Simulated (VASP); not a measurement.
**AlP: elastic constants with r2SCAN**

AlP:

```
CELL_PARAMETERS angstrom
0.00000 2.62481 2.62481
2.62481 0.00000 2.62481
2.62481 2.62481 0.00000
ATOMIC_POSITIONS crystal
Al 0.00000 0.00000 0.00000
P 0.75000 0.75000 0.75000
```

* Program: VASP 6.6.1
* Task: elastic constants
* Functional: r2SCAN
* Potentials or basis: VASP PAW PBE potentials, release 64 (Al, P)
* Cutoff: 550 eV
* k mesh: 8 × 8 × 8
* Occupations: gaussian, width 0.01 eV
* Spin: no spin polarisation
* Dipole correction: no
* Ions in elastic constants: relaxed
* Further INCAR settings: ALGO = Normal; EDIFF = 1e-08; IBRION = 6; POTIM = 0.015; NSW = 1; ISIF = 3

```
Elastic constants C11, C12, C44                         : 187, 126, 69 GPa
Voigt bulk modulus                                      : 146 GPa
Highest phonon frequency at Γ, LO-TO splitting left out : 511 cm⁻¹
```

Phonon frequencies in cm⁻¹ (negative: imaginary):
```tsv
q point	frequencies
(0.000, 0.000, 0.000)	-1 -1 -1 511 511 511
```

Elastic tensor in Voigt notation (GPa, in the Cartesian axes of the cell as first typed):
```
187 126 126   0   0   0
126 187 126   0   0   0
126 126 187   0   0   0
  0   0   0  69   0   0
  0   0   0   0  69   0
  0   0   0   0   0  69
```

Clamped-ion elastic tensor (GPa):
```
187 126 126   0   0   0
126 187 126   0   0   0
126 126 187   0   0   0
  0   0   0 132   0   0
  0   0   0   0 132   0
  0   0   0   0   0 132
```

Wall time 13 min on 1 thread of Intel(R) Xeon(R) 6975P-C (Granite Rapids), with other jobs on the host, peak memory 0.25 GiB.

Pressure term: the cell is under a pressure of 14.6 GPa, the mean of the first three numbers on the first "in kB" line of OUTCAR. By the convention of its IBRION = 6 tables, VASP leaves the pressure out of the nine constants of the upper-left block (C11, C12, …, C33). The slopes of stress against strain, which give the moduli and decide stability, include it. So 14.6 GPa was added to those nine, and the others, such as C44, are unchanged. That makes C11 187 GPa in place of 172, and the Voigt bulk modulus 146 GPa in place of 131.

Caveat: the cell is under stress, which shifts elastic constants; the PAW data sets were made with another functional, which shifts forces and pressure a little.
